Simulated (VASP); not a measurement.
# CdTe (Imm2) in VASP: single point with PBE

Aim: the single point of CdTe with PBE.

Program: VASP 6.6.1. These are calculated values, not measurements. Logs are shortened: lines on timing, memory, paths and dates and some standing lists are left out, and cuts for length are marked.

**1. The cell of the first run**

Symmetry: Imm2, No. 44, orthorhombic system. Conventional cell: a = 4.674 Å, b = 4.686 Å, c = 6.627 Å, α = 90.00°, β = 90.00°, γ = 90.00°. Cd (site symmetry mm2) has 4 Te at 2.87 Å within 3.8 Å. Within 3.8 Å of Te (site symmetry mm2) lie 4 Cd at 2.87 Å.

**2. Single point, PBE**

File INCAR:

```
  ALGO = Normal
  EDIFF = 1E-6
  ENCUT = 500
  GGA = PE
  GGA_COMPAT = False
  ISIF = 2
  ISMEAR = 0
  LASPH = True
  LCHARG = False
  LREAL = False
  LWAVE = False
  NBANDS = 26
  NELM = 120
  PREC = Accurate
  SIGMA = 0.01
```

File KPOINTS:

```
k-points
0
Gamma
  4 2 4
```

File POSCAR:

```
CdTe
1.0
    4.6863142860      0.0000000000      0.0000000000
    0.0000000000      6.6274492208      0.0000000000
    0.0000000000      0.0000000000      4.6744412712
Cd Te
2 2
Direct
    0.0000000000     -0.0002959918      0.0000000000
    0.5000000000      0.4997040082      0.5000000000
    0.0000000000      0.2502959918      0.5000000000
    0.5000000000      0.7502959918      0.0000000000
```

Potentials or basis: VASP PAW PBE potentials, release 64 (Cd, Te).

Command:

```
> cat potpaw_PBE.64/Cd/POTCAR potpaw_PBE.64/Te/POTCAR > POTCAR
> mpirun -np 1 vasp_std > vasp.out
```

OUTCAR:

```text
EDIFF = 1E-6
   ENCUT = 500
   GGA = PE
   ISIF = 2
   ISMEAR = 0
   LASPH = True
   LREAL = False
   NELM = 120
   PREC = Accurate

 ion  position               nearest neighbor table
   1  0.000  1.000  0.000-   3 2.87   3 2.87   4 2.87   4 2.87
   2  0.500  0.500  0.500-   4 2.87   4 2.87   3 2.87   3 2.87
   3  0.000  0.250  0.500-   1 2.87   1 2.87   2 2.87   2 2.87
   4  0.500  0.750  0.000-   2 2.87   2 2.87   1 2.87   1 2.87

  LATTYP: Found a simple orthorhombic cell.
 ALAT       =     4.6744412712
 B/A-ratio  =     1.0025399859
 C/A-ratio  =     1.4178056448

  Lattice vectors:

 A1 = (   0.0000000000,   0.0000000000,   4.6744412712)
 A2 = (   4.6863142860,   0.0000000000,   0.0000000000)
 A3 = (   0.0000000000,   6.6274492208,   0.0000000000)

Analysis of symmetry for initial positions (statically):
=====================================================================
 Subroutine PRICEL returns following result:

  LATTYP: Found a body centered orthorhombic cell.
 ALAT       =     4.6744412712
 B/A-ratio  =     1.0025399859
 C/A-ratio  =     1.4178056448

  Lattice vectors:

 A1 = (  -2.3431571430,  -3.3137246104,  -2.3372206356)
 A2 = (   2.3431571430,  -3.3137246104,   2.3372206356)
 A3 = (  -2.3431571430,   3.3137246104,   2.3372206356)

   2 primitive cells build up your supercell.

 Routine SETGRP: Setting up the symmetry group for a
 simple orthorhombic supercell.

 Subroutine GETGRP returns: Found  4 space group operations
 (whereof  4 operations were pure point group operations)
 out of a pool of  8 trial point group operations.

The static configuration has the point symmetry C_2v.

Analysis of symmetry for dynamics (positions and initial velocities):
=====================================================================
 Subroutine PRICEL returns following result:

  LATTYP: Found a body centered orthorhombic cell.
 ALAT       =     4.6744412712
 B/A-ratio  =     1.0025399859
 C/A-ratio  =     1.4178056448

  Lattice vectors:

 A1 = (  -2.3431571430,  -3.3137246104,  -2.3372206356)
 A2 = (   2.3431571430,  -3.3137246104,   2.3372206356)
 A3 = (  -2.3431571430,   3.3137246104,   2.3372206356)

   2 primitive cells build up your supercell.

 Routine SETGRP: Setting up the symmetry group for a
 simple orthorhombic supercell.

 Subroutine GETGRP returns: Found  4 space group operations
 (whereof  4 operations were pure point group operations)
 out of a pool of  8 trial point group operations.

The dynamic configuration has the point symmetry C_2v.

 Subroutine INISYM returns: Found  4 space group operations
 (whereof  4 operations are pure point group operations),
 and found     2 'primitive' translations

----------------------------------------------------------------------------------------

                                     Primitive cell

  volume of cell :      72.5901

  direct lattice vectors                    reciprocal lattice vectors
    -2.343157143 -3.313724610 -2.337220636    -0.213387310 -0.150887614  0.000000000
     2.343157143 -3.313724610  2.337220636     0.000000000 -0.150887614  0.213929311
    -2.343157143  3.313724610  2.337220636    -0.213387310  0.000000000  0.213929311

  length of vectors
     4.683348854  4.683348854  4.683348854     0.261345014  0.261787743  0.302158724

  position of ions in fractional coordinates (direct lattice)
     0.000295992  0.000295992  0.000000000
     0.749704008  0.249704008  0.500000000

  ion indices of the primitive-cell ions
   primitive index   ion index
                 1           1
                 2           4

----------------------------------------------------------------------------------------

 KPOINTS: k-points

Automatic generation of k-mesh.
 Grid dimensions read from file:
 generate k-points for:    4    2    4

 Generating k-lattice:

  Cartesian coordinates                     Fractional coordinates (reciprocal lattice)
     0.053346828  0.000000000  0.000000000     0.250000000  0.000000000  0.000000000
     0.000000000  0.075443807  0.000000000     0.000000000  0.500000000  0.000000000
     0.000000000  0.000000000  0.053482328     0.000000000  0.000000000  0.250000000

  Length of vectors
     0.053346828  0.075443807  0.053482328

  Shift w.r.t. Gamma in fractional coordinates (k-lattice)
     0.000000000  0.000000000  0.000000000

 Subroutine IBZKPT returns following result:
 ===========================================

 Found     18 irreducible k-points:

 Following reciprocal coordinates:
            Coordinates               Weight
  0.000000  0.000000  0.000000      1.000000
  0.250000  0.000000  0.000000      2.000000
  0.500000  0.000000  0.000000      1.000000
  0.000000  0.500000  0.000000      1.000000
  0.250000  0.500000  0.000000      2.000000
  0.500000  0.500000  0.000000      1.000000
[... 10 lines left out ...]
  0.250000  0.500000  0.500000      2.000000
  0.500000  0.500000  0.500000      1.000000
   k-points           NKPTS =     18   k-points in BZ     NKDIM =     18   number of bands    NBANDS=     26
   number of dos      NEDOS =    301   number of ions     NIONS =      4
   total plane-waves  NPLWV =  62208
   dimension x,y,z NGX =    36 NGY =   48 NGZ =   36
   dimension x,y,z NGXF=    72 NGYF=   96 NGZF=   72
   ions per type =               2   2
   NGX,Y,Z   is equivalent  to a cutoff of  12.77, 12.04, 12.80 a.u.
   NGXF,Y,Z  is equivalent  to a cutoff of  25.54, 24.08, 25.61 a.u.
 SYSTEM =  unknown system
   PREC   = accura    normal or accurate (medium, high low for compatibility)
   ISTART =      0    job   : 0-new  1-cont  2-samecut
   ICHARG =      2    charge: 1-file 2-atom 10-const
   ISPIN  =      1    spin polarized calculation?
   LNONCOLLINEAR =      F non collinear calculations
   LSORBIT =      F    spin-orbit coupling
   LASPH  =      T    aspherical Exc in radial PAW
   ENCUT  =  500.0 eV  36.75 Ry    6.06 a.u.   8.54 12.08  8.52*2*pi/ulx,y,z
   NELM   =    120;   NELMIN=  2; NELMDL= -5     # of ELM steps
   EDIFF  = 0.1E-05   stopping-criterion for ELM
   LREAL  =      F    real-space projection
   EDIFFG = 0.1E-04   stopping-criterion for IOM
   NSW    =      0    number of steps for IOM
   IBRION =     -1    ionic relax: 0-MD 1-quasi-New 2-CG
   NFREE  =      0    steps in history (QN), initial steepest desc. (CG)
   ISIF   =      2    stress and relaxation
   ISYM   =      2    0-nonsym 1-usesym 2-fastsym
   POTIM  = 0.5000    time-step for ionic-motion
   TEBEG  =    0.0;   TEEND  =   0.0 temperature during run
   PSTRESS=    0.0 pullay stress
   NELECT =      36.0000    total number of electrons
   NUPDOWN=      -1.0000    fix difference up-down
   EMIN   =  10.00;   EMAX   =-10.00  energy-range for DOS
   EFERMI =   0.00;   METHOD = LEGACY
   ISMEAR =     0;   SIGMA  =   0.01  broadening in eV -4-tet -1-fermi 0-gaus
   EFERMI_NEDOS =   21; number of points for ismear=-14 and -15
   IALGO  =     38    algorithm
   IMIX   =      4    mixing-type and parameters
     AMIX     =   0.40;   BMIX     =  1.00
     AMIX_MAG =   1.60;   BMIX_MAG =  1.00
  volume/ion in A,a.u.               =      36.30       244.93
  Fermi-wavevector in a.u.,A,eV,Ry     =   1.028505  1.943593 14.392555  1.057823
  Thomas-Fermi vector in A             =   2.162505
   LORBIT       =      0    0 simple, 1 ext, 2 COOP (PROOUT), +10 PAW based schemes
   GGA     = PE    functional components
   LHFCALC =     F    Hartree Fock is set to
   AEXX    =    0.0000 exact exchange contribution
   IVDW    =     0    specifies the selected vdW correction
   LEPSILON=     F    determine dielectric tensor
   LRPA    =     F    only Hartree local field effects (RPA)
 non-spin polarized calculation
 Gauss-broadening in eV      SIGMA  =   0.01
  energy-cutoff  :      500.00
  volume of cell :      145.18
 maximum number of plane-waves:      3712
 NGX is ok and might be reduce to    36
   NGX = 17   NGY = 25   NGZ = 17

 number of electron      36.0000000 magnetization

 Free energy of the ion-electron system (eV)
  ---------------------------------------------------
  ext. energy  EPLUGINS =         0.00000000
  ---------------------------------------------------
  free energy    TOTEN  =        -9.57564908 eV

  energy without entropy =       -9.57564908  energy(sigma->0) =       -9.57564908

 E-fermi :   1.8774     XC(G=0):  -8.2971

 val. band max:        1.8024152097   @ k =   0.0000   0.0000   0.0000
 cond. band min:       2.3652549742   @ k =   0.0000   0.0000   0.0000
 fundamental gap:      0.5628397645
 Fermi energy:         1.8774371809

 k-point     1 :       0.0000    0.0000    0.0000
  band No.  band energies     occupation
      1      -9.0295      2.00000
      2      -8.5888      2.00000
      3      -6.3064      2.00000
      4      -6.3056      2.00000
      5      -6.3051      2.00000
      6      -6.1729      2.00000
[... 18 lines left out ...]
     25       9.1630      0.00000
     26      10.2912      0.00000

 k-point     2 :       0.2500    0.0000    0.0000
  band No.  band energies     occupation
      1      -8.9063      2.00000
      2      -8.5985      2.00000
      3      -6.2864      2.00000
      4      -6.2753      2.00000
      5      -6.2107      2.00000
      6      -6.1958      2.00000
[... 18 lines left out ...]
     25       9.0055      0.00000
     26       9.1030      0.00000

 k-point     3 :       0.5000    0.0000    0.0000
  band No.  band energies     occupation
      1      -8.6942      2.00000
      2      -8.6942      2.00000
      3      -6.2404      2.00000
      4      -6.2404      2.00000
      5      -6.2375      2.00000
      6      -6.2375      2.00000
[... 398 lines left out ...]
 k-point    17 :       0.2500    0.5000    0.5000
  band No.  band energies     occupation
      1      -8.6401      2.00000
      2      -8.6401      2.00000
      3      -6.2327      2.00000
      4      -6.2327      2.00000
      5      -6.2222      2.00000
      6      -6.2222      2.00000
[... 18 lines left out ...]
     25       8.8033      0.00000
     26       8.8033      0.00000

 k-point    18 :       0.5000    0.5000    0.5000
  band No.  band energies     occupation
      1      -8.5898      2.00000
      2      -8.5898      2.00000
      3      -6.2067      2.00000
      4      -6.2067      2.00000
      5      -6.1968      2.00000
      6      -6.1968      2.00000
[... 18 lines left out ...]
     25       8.1032      0.00000
     26       8.1032      0.00000

------------------------ aborting loop because EDIFF is reached ----------------------------------------

  FORCE on cell =-STRESS in cart. coord.  units (eV):
  Direction    XX          YY          ZZ          XY          YZ          ZX
  --------------------------------------------------------------------------------------
  -------------------------------------------------------------------------------------
  Total        0.1045351     -0.0657288      0.1739629      0.0000000      0.0000000      0.0000000
  in kB        1.1536259     -0.7253692      1.9198166      0.0000000      0.0000000      0.0000000
  external PRESSURE =       0.7826911 kB  Pullay stress =       0.0000000 kB

 VOLUME and BASIS-vectors are now :
 -----------------------------------------------------------------------------
  energy-cutoff  :      500.00
  volume of cell :      145.18
      direct lattice vectors                 reciprocal lattice vectors
     4.686314286  0.000000000  0.000000000     0.213387310  0.000000000  0.000000000
     0.000000000  6.627449221  0.000000000     0.000000000  0.150887614  0.000000000
     0.000000000  0.000000000  4.674441271     0.000000000  0.000000000  0.213929311

 POSITION                                       TOTAL-FORCE (eV/Angst)
 -----------------------------------------------------------------------------------
      0.00000      6.62549      0.00000         0.000000      0.003117      0.000000
      2.34316      3.31176      2.33722        -0.000000      0.003117      0.000000
      0.00000      1.65882      2.33722         0.000000     -0.003117     -0.000000
      2.34316      4.97255      0.00000         0.000000     -0.003117     -0.000000
 -----------------------------------------------------------------------------------
    total drift:                                0.000000      0.000060     -0.000000

  FREE ENERGIE OF THE ION-ELECTRON SYSTEM (eV)
  ---------------------------------------------------
  free  energy   TOTEN  =        -9.5756490791 eV

  energy  without entropy=       -9.5756490791  energy(sigma->0) =       -9.57564908
```

It took 46 s on 1 thread of Intel Xeon 8481C, shared host; peak memory 0.26 GiB.

What came out:

```yaml
Free_energy: -9.5756 eV
Pressure: 0.1 GPa
Largest_force: 0.003 eV/Å
Band_gap_on_the_k_mesh: 0.56 eV
```

Forces on the atoms (eV/Å):
```
Cd   0.000  0.003  0.000
Cd   0.000  0.003  0.000
Te   0.000 -0.003  0.000
Te   0.000 -0.003  0.000
```

Levels at points of the mesh, in eV from the valence-band top:
```tsv
k point	band 16	band 17	band 18	band 19	band 20	band 21
(0.00, 0.00, 0.00)	-0.01	-0.01	0.00	0.56	2.66	2.74
(0.50, 0.00, 0.00)	-1.93	-0.71	-0.71	3.00	3.00	5.18
(0.00, 0.50, 0.00)	-0.97	-0.95	-0.95	2.81	2.81	3.37
(0.50, 0.50, 0.00)	-0.70	-0.68	-0.68	1.75	1.75	5.19
(0.00, 0.00, 0.50)	-1.92	-0.72	-0.72	2.98	2.98	5.18
(0.50, 0.00, 0.50)	-1.67	-1.67	-1.67	2.65	2.65	2.73
(0.00, 0.50, 0.50)	-0.70	-0.70	-0.70	1.73	1.73	5.18
(0.50, 0.50, 0.50)	-2.09	-1.95	-1.95	4.01	4.01	4.68
```

Caveat: the k points lie up to 0.47 Å⁻¹ apart; semilocal functionals underestimate gaps, and a narrow one can read as zero; spin-orbit coupling is left out, which moves the levels of the heavy elements.
